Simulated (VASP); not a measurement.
# GaN (F-43m) in VASP: vibrations by perturbation theory with PBE

Aim: the vibrations by perturbation theory of GaN with PBE.

Program: VASP 6.6.1. These are calculated values, not measurements. Logs are shortened: lines on timing, memory, paths and dates and some standing lists are left out, and cuts for length are marked.

## (1) The cell of the first run

It takes space group F-43m (No. 216, cubic). The conventional cell has a = 4.548 Å, b = 4.548 Å, c = 4.548 Å, α = 90.00°, β = 90.00°, γ = 90.00°. Ga (site symmetry -43m) has 4 N at 1.97 Å within 2.6 Å. N (site symmetry -43m) has 4 Ga at 1.97 Å within 2.6 Å.

## (2) Vibrations by perturbation theory, PBE

Contents of INCAR:

```
SYSTEM = GaN
PREC = Accurate
ENCUT = 600
EDIFF = 1E-8
ISMEAR = 0
SIGMA = 0.01
LREAL = .False.
LASPH = .True.
NELM = 120
ALGO = Normal
ISIF = 2
LWAVE = .False.
LCHARG = .True.
GGA = PE
NBANDS = 16
IBRION = 8
NSW = 1
GGA_COMPAT = .False.
```

Contents of KPOINTS:

```
Automatic mesh
0
Gamma
  10 10 10
  0 0 0
```

Contents of POSCAR:

```
GaN
1.0
    0.0000000000      2.2742384978      2.2742384978
    2.2742384978      0.0000000000      2.2742384978
    2.2742384978      2.2742384978      0.0000000000
Ga N
1 1
Direct
    0.0000000000      0.0000000000      0.0000000000
    0.7500000000      0.7500000000      0.7500000000
```

Potentials or basis: VASP PAW PBE potentials, release 64 (Ga_d, N).

On the command line:

```bash
$ cat potpaw_PBE.64/Ga_d/POTCAR potpaw_PBE.64/N/POTCAR > POTCAR
$ mpirun -np 1 vasp_std > vasp.out
```

OUTCAR:

```text
SYSTEM = GaN
   PREC = Accurate
   ENCUT = 600
   EDIFF = 1E-8
   ISMEAR = 0
   LREAL = .False.
   LASPH = .True.
   NELM = 120
   ISIF = 2
   GGA = PE
   IBRION = 8
   NSW = 1

 ion  position               nearest neighbor table
   1  0.000  0.000  0.000-   2 1.97   2 1.97   2 1.97   2 1.97
   2  0.750  0.750  0.750-   1 1.97   1 1.97   1 1.97   1 1.97

  LATTYP: Found a face centered cubic cell.
 ALAT       =     4.5484769956

  Lattice vectors:

 A1 = (   0.0000000000,   2.2742384978,   2.2742384978)
 A2 = (   2.2742384978,   0.0000000000,   2.2742384978)
 A3 = (   2.2742384978,   2.2742384978,   0.0000000000)

Analysis of symmetry for initial positions (statically):
=====================================================================
 Subroutine PRICEL returns:
 Original cell was already a primitive cell.

 Routine SETGRP: Setting up the symmetry group for a
 face centered cubic supercell.

 Subroutine GETGRP returns: Found 24 space group operations
 (whereof 24 operations were pure point group operations)
 out of a pool of 48 trial point group operations.

The static configuration has the point symmetry T_d .

Analysis of symmetry for dynamics (positions and initial velocities):
=====================================================================
 Subroutine PRICEL returns:
 Original cell was already a primitive cell.

 Routine SETGRP: Setting up the symmetry group for a
 face centered cubic supercell.

 Subroutine GETGRP returns: Found 24 space group operations
 (whereof 24 operations were pure point group operations)
 out of a pool of 48 trial point group operations.

The dynamic configuration has the point symmetry T_d .

 Subroutine INISYM returns: Found 24 space group operations
 (whereof 24 operations are pure point group operations),
 and found     1 'primitive' translations

----------------------------------------------------------------------------------------

                                     Primitive cell

  volume of cell :      23.5255

  direct lattice vectors                    reciprocal lattice vectors
     0.000000000  2.274238498  2.274238498    -0.219853811  0.219853811  0.219853811
     2.274238498  0.000000000  2.274238498     0.219853811 -0.219853811  0.219853811
     2.274238498  2.274238498  0.000000000     0.219853811  0.219853811 -0.219853811

  length of vectors
     3.216258928  3.216258928  3.216258928     0.380797970  0.380797970  0.380797970

  position of ions in fractional coordinates (direct lattice)
     0.000000000  0.000000000  0.000000000
     0.750000000  0.750000000  0.750000000

  ion indices of the primitive-cell ions
   primitive index   ion index
                 1           1
                 2           2

----------------------------------------------------------------------------------------

 KPOINTS: Automatic mesh

Automatic generation of k-mesh.
 Grid dimensions read from file:
 generate k-points for:   10   10   10

 Generating k-lattice:

  Cartesian coordinates                     Fractional coordinates (reciprocal lattice)
    -0.021985381  0.021985381  0.021985381     0.100000000  0.000000000  0.000000000
     0.021985381 -0.021985381  0.021985381     0.000000000  0.100000000  0.000000000
     0.021985381  0.021985381 -0.021985381     0.000000000  0.000000000  0.100000000

  Length of vectors
     0.038079797  0.038079797  0.038079797

  Shift w.r.t. Gamma in fractional coordinates (k-lattice)
     0.000000000  0.000000000  0.000000000

 Subroutine IBZKPT returns following result:
 ===========================================

 Found     47 irreducible k-points:

 Following reciprocal coordinates:
            Coordinates               Weight
  0.000000  0.000000  0.000000      1.000000
  0.100000  0.000000  0.000000      8.000000
  0.200000  0.000000  0.000000      8.000000
  0.300000  0.000000  0.000000      8.000000
  0.400000  0.000000  0.000000      8.000000
  0.500000  0.000000  0.000000      4.000000
[... 16 lines left out ...]
  0.300000  0.300000  0.000000      6.000000
  0.400000  0.300000  0.000000     24.000000
 [... further k-points ...]
   k-points           NKPTS =     47   k-points in BZ     NKDIM =     47   number of bands    NBANDS=     16
   number of dos      NEDOS =    301   number of ions     NIONS =      2
   total plane-waves  NPLWV =  21952
   dimension x,y,z NGX =    28 NGY =   28 NGZ =   28
   dimension x,y,z NGXF=    56 NGYF=   56 NGZF=   56
   ions per type =               1   1
   NGX,Y,Z   is equivalent  to a cutoff of  14.47, 14.47, 14.47 a.u.
   NGXF,Y,Z  is equivalent  to a cutoff of  28.95, 28.95, 28.95 a.u.
 SYSTEM =  GaN
   PREC   = accura    normal or accurate (medium, high low for compatibility)
   ISTART =      0    job   : 0-new  1-cont  2-samecut
   ICHARG =      2    charge: 1-file 2-atom 10-const
   ISPIN  =      1    spin polarized calculation?
   LNONCOLLINEAR =      F non collinear calculations
   LSORBIT =      F    spin-orbit coupling
   LASPH  =      T    aspherical Exc in radial PAW
   ENCUT  =  600.0 eV  44.10 Ry    6.64 a.u.   6.42  6.42  6.42*2*pi/ulx,y,z
   NELM   =    120;   NELMIN=  2; NELMDL= -5     # of ELM steps
   EDIFF  = 0.1E-07   stopping-criterion for ELM
   LREAL  =      F    real-space projection
   EDIFFG = 0.1E-06   stopping-criterion for IOM
   NSW    =      1    number of steps for IOM
   IBRION =      8    ionic relax: 0-MD 1-quasi-New 2-CG
   NFREE  =      0    steps in history (QN), initial steepest desc. (CG)
   ISIF   =      2    stress and relaxation
   ISYM   =      2    0-nonsym 1-usesym 2-fastsym
   POTIM  = 0.5000    time-step for ionic-motion
   TEBEG  =    0.0;   TEEND  =   0.0 temperature during run
   PSTRESS=    0.0 pullay stress
   NELECT =      18.0000    total number of electrons
   NUPDOWN=      -1.0000    fix difference up-down
   EMIN   =  10.00;   EMAX   =-10.00  energy-range for DOS
   EFERMI =   0.00;   METHOD = LEGACY
   ISMEAR =     0;   SIGMA  =   0.01  broadening in eV -4-tet -1-fermi 0-gaus
   EFERMI_NEDOS =   21; number of points for ismear=-14 and -15
   IALGO  =     38    algorithm
   IMIX   =      4    mixing-type and parameters
     AMIX     =   0.40;   BMIX     =  1.00
     AMIX_MAG =   1.60;   BMIX_MAG =  1.00
  volume/ion in A,a.u.               =      11.76        79.38
  Fermi-wavevector in a.u.,A,eV,Ry     =   1.497337  2.829557 30.504523  2.242019
  Thomas-Fermi vector in A             =   2.609238
   LORBIT       =      0    0 simple, 1 ext, 2 COOP (PROOUT), +10 PAW based schemes
   GGA     = PE    functional components
   LHFCALC =     F    Hartree Fock is set to
   AEXX    =    0.0000 exact exchange contribution
   IVDW    =     0    specifies the selected vdW correction
   LEPSILON=     F    determine dielectric tensor
   LRPA    =     F    only Hartree local field effects (RPA)
 non-spin polarized calculation
 Gauss-broadening in eV      SIGMA  =   0.01
  energy-cutoff  :      600.00
  volume of cell :       23.53
 maximum number of plane-waves:       801
 NGX is ok and might be reduce to    28

--------------------------------------- Ionic step        1  -------------------------------------------

 number of electron      18.0000002 magnetization

 Free energy of the ion-electron system (eV)
  ---------------------------------------------------
  ext. energy  EPLUGINS =         0.00000000
  ---------------------------------------------------
  free energy    TOTEN  =       -12.15504166 eV

  energy without entropy =      -12.15504166  energy(sigma->0) =      -12.15504166

 E-fermi :   5.0765     XC(G=0): -11.5207

 val. band max:        4.9867738290   @ k =   0.0000   0.0000   0.0000
 cond. band min:       6.5339367162   @ k =   0.0000   0.0000   0.0000
 fundamental gap:      1.5471628872
 Fermi energy:         5.0765065681

 k-point     1 :       0.0000    0.0000    0.0000
  band No.  band energies     occupation
      1     -10.7166      2.00000
      2      -8.4360      2.00000
      3      -8.4360      2.00000
      4      -8.4360      2.00000
      5      -8.1431      2.00000
      6      -8.1431      2.00000
[... 433 lines left out ...]
      3      -8.2295      2.00000
      4      -8.2294      2.00000
      5      -8.0872      2.00000
      6      -7.1862      2.00000
[... 8 lines left out ...]
     15      26.8471      0.00000
     16      27.1162      0.00000

 [... further k-points ...]

------------------------ aborting loop because EDIFF is reached ----------------------------------------

  FORCE on cell =-STRESS in cart. coord.  units (eV):
  Direction    XX          YY          ZZ          XY          YZ          ZX
  --------------------------------------------------------------------------------------
  -------------------------------------------------------------------------------------
  Total       -0.0085245     -0.0085245     -0.0085245     -0.0000000      0.0000000     -0.0000000
  in kB       -0.5805555     -0.5805555     -0.5805555     -0.0000000      0.0000000     -0.0000000
  external PRESSURE =      -0.5805555 kB  Pullay stress =       0.0000000 kB

 VOLUME and BASIS-vectors are now :
 -----------------------------------------------------------------------------
  energy-cutoff  :      600.00
  volume of cell :       23.53
      direct lattice vectors                 reciprocal lattice vectors
     0.000000000  2.274238498  2.274238498    -0.219853811  0.219853811  0.219853811
     2.274238498  0.000000000  2.274238498     0.219853811 -0.219853811  0.219853811
     2.274238498  2.274238498  0.000000000     0.219853811  0.219853811 -0.219853811

 POSITION                                       TOTAL-FORCE (eV/Angst)
 -----------------------------------------------------------------------------------
      0.00000      0.00000      0.00000         0.000000     -0.000000     -0.000000
      3.41136      3.41136      3.41136        -0.000000      0.000000      0.000000
 -----------------------------------------------------------------------------------
    total drift:                               -0.000000     -0.000000     -0.000000

  FREE ENERGIE OF THE ION-ELECTRON SYSTEM (eV)
  ---------------------------------------------------
  free  energy   TOTEN  =       -12.1550416609 eV

  energy  without entropy=      -12.1550416609  energy(sigma->0) =      -12.15504166

[... ionic steps 2 to 3 ...]

--------------------------------------- Ionic step        4  -------------------------------------------

------------------------ aborting loop because EDIFF is reached ----------------------------------------

[... ionic steps 5 to 6 ...]

--------------------------------------- Ionic step        7  -------------------------------------------

 Free energy of the ion-electron system (eV)
  ---------------------------------------------------
  ---------------------------------------------------
  free energy    TOTEN  =        -0.23268514 eV

  energy without entropy =       -0.23268514

------------------------ aborting loop because EDIFF is reached ----------------------------------------

 INTERNAL STRAIN TENSOR  FOR ION    2  DIRECTION 1   (eV/Angst):
 -----------------------------------------------------------------------------
     0.00356  0.00000  0.00000
     0.00000 -0.00561  7.00350
     0.00000  7.00350 -0.00561

 INTERNAL STRAIN TENSOR FOR ION    2 for displacements in x,y,z  (eV/Angst):
          X           Y           Z          XY          YZ          ZX
  --------------------------------------------------------------------------------
  x     0.00000    -0.00000    -0.00000     0.00000     7.00350     0.00000
  y     0.00000     0.00000     0.00000     0.00000     0.00000     7.00350
  z    -0.00000    -0.00000     0.00000     7.00350     0.00000     0.00000

 SECOND DERIVATIVES (NOT SYMMETRIZED)
 ------------------------------------
               1X          1Y          1Z          2X          2Y          2Z
  1X   -11.286670    0.000000    0.000000   11.286670    0.000000    0.000000
  1Y     0.000000  -11.286670    0.000000    0.000000   11.286670    0.000000
  1Z     0.000000    0.000000  -11.286670    0.000000    0.000000   11.286670
  2X    11.292821    0.000000    0.000000  -11.292821    0.000000    0.000000
  2Y     0.000000   11.292821    0.000000    0.000000  -11.292821    0.000000
  2Z     0.000000    0.000000   11.292821    0.000000    0.000000  -11.292821

 Eigenvectors and eigenvalues of the dynamical matrix
 ----------------------------------------------------

   1 f  =   15.384720 THz    96.665047 2PiTHz  513.179020 cm-1    63.626061 meV
             X         Y         Z           dx          dy          dz
      0.000000  0.000000  0.000000     0.000000    0.408842   -0.000000
      3.411358  3.411358  3.411358    -0.000000   -0.912605   -0.000000
[... 21 lines left out ...]
   6 f/i=    0.001564 THz     0.009825 2PiTHz    0.052158 cm-1     0.006467 meV
             X         Y         Z           dx          dy          dz
      0.000000  0.000000  0.000000     0.911155   -0.036368    0.036352
      3.411358  3.411358  3.411358     0.408193   -0.016292    0.016286

--------------------------------------------------------------------------------------------------------

 ELASTIC MODULI CONTR FROM IONIC RELAXATION (kBar)
 Direction    XX          YY          ZZ          XY          YZ          ZX
 --------------------------------------------------------------------------------
 XX          -0.0000     -0.0000      0.0000      0.0000     -0.0000     -0.0000
 YY          -0.0000     -0.0000     -0.0000      0.0000      0.0000     -0.0000
 ZZ           0.0000     -0.0000     -0.0000     -0.0000      0.0000     -0.0000
 XY           0.0000      0.0000     -0.0000   -271.8590      0.0000      0.0000
 YZ          -0.0000      0.0000      0.0000      0.0000   -271.8590      0.0000
 ZX          -0.0000     -0.0000     -0.0000      0.0000      0.0000   -271.8590
 --------------------------------------------------------------------------------
```

Wall time 5.1 min (1 thread of Intel Xeon 8481C, shared host); peak memory 0.32 GiB.

Results:

```
Highest phonon frequency at Γ, LO-TO splitting left out : 513 cm⁻¹
```

Phonon frequencies in cm⁻¹ (negative: imaginary):
```
              q point        frequencies
(0.000, 0.000, 0.000)  0 0 0 513 513 513
```
